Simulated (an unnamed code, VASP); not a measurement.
In in VASP and in the unnamed code

```
CELL_PARAMETERS angstrom
0.00000 2.24405 2.24405
2.24405 0.00000 2.24405
2.24405 2.24405 0.00000
ATOMIC_POSITIONS crystal
In 0.00000 0.00000 0.00000
```

Alike in both runs: task single point; functional LDA; k mesh 13 × 13 × 13; occupations fermi-dirac, width 0.1 eV; no spin polarisation.

|  | VASP | unnamed code |
| --- | --- | --- |
| version | VASP 6.6.1 | unnamed code |
| potentials or method | VASP PAW LDA potentials, release 64 (In_d), cutoff 520 eV | plane waves (420 eV) with PAW, scalar-relativistic |
| valence electrons in the cell | 13 | 13 |

```csv
,VASP,unnamed code,unnamed code less VASP
pressure (GPa),5.4,5.4,-0.08
```

LDA's correlation is that of Perdew and Zunger in VASP and of Perdew and Wang (1992) in the unnamed code.
